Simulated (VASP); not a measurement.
Write the native input for VASP 6.6.1 that does the following.

| Item | Value |
| --- | --- |
| Task | single point |
| Functional | PBEsol |
| Potentials or basis | VASP PAW PBE potentials, release 64 (Co, Si) |
| Cutoff | 520 eV |
| k mesh | 9 × 7 × 1 |
| Occupations | gaussian, width 0.1 eV |
| Spin | no spin polarisation |
| Dipole correction | yes |
| Further INCAR settings | LREAL = Auto; ALGO = Fast; EDIFF = 1e-07; NBANDS = 66 |

The structure of CoSi2 lies in POSCAR:

```
CoSi2
1.0
    3.7565103887      0.0000000000      0.0000000000
    0.0000000000      5.3125079389      0.0000000000
    0.0000000000      0.0000000000     24.3912759718
Co Si
6 12
Direct
    0.5000000000      0.5000000000      0.3070980835
    0.0000000000      0.0000000000      0.3854026803
    0.5000000000      0.5000000000      0.4612022560
    0.0000000000      0.0000000000      0.5387977470
    0.5000000000      0.5000000000      0.6145973065
    0.0000000000      0.0000000000      0.6929019119
    0.0000000000      0.7473744606      0.3104569857
    0.0000000000      0.2526255394      0.3104569857
    0.5000000000      0.2515188090      0.3839254959
    0.5000000000      0.7484811910      0.3839254959
    0.0000000000      0.7484948834      0.4620736232
    0.0000000000      0.2515051166      0.4620736232
    0.5000000000      0.2484949709      0.5379263873
    0.5000000000      0.7515050291      0.5379263873
    0.0000000000      0.7515187979      0.6160745008
    0.0000000000      0.2484812021      0.6160745008
    0.5000000000      0.2473744304      0.6895430146
    0.5000000000      0.7526255696      0.6895430146
```

These files were run (other wordings do the same):

INCAR

```
ALGO = Fast ; DIPOL = 0.5 0.5 0.500
EDIFF = 1E-7 ; ENCUT = 520
GGA = PS ; IDIPOL = 3
ISIF = 2 ; ISMEAR = 0
LASPH = True ; LCHARG = False
LDIPOL = True ; LREAL = Auto
LWAVE = False ; NBANDS = 66
NELM = 60 ; PREC = Accurate
SIGMA = 0.1
```

KPOINTS

```
k-points
0
Gamma
  9 7 1
```

Potentials or basis: VASP PAW PBE potentials, release 64 (Co, Si).

The run is started by

```sh
$ cat potpaw_PBE.64/Co/POTCAR potpaw_PBE.64/Si/POTCAR > POTCAR
$ mpirun -np 1 vasp_std > vasp.out
```

It gave:

```
Largest force          : 0.027 eV/Å
Band gap on the k mesh : zero (bands 51 and 52 overlap by 1.35 eV)
```

Caveat: the PAW data sets were made with another functional, which shifts forces and pressure a little; the run has no spin polarisation.

Wall time 37 min on 1 thread of Oxide Virtual Turin-like Processor, on a shared host, peak memory 0.67 GiB.
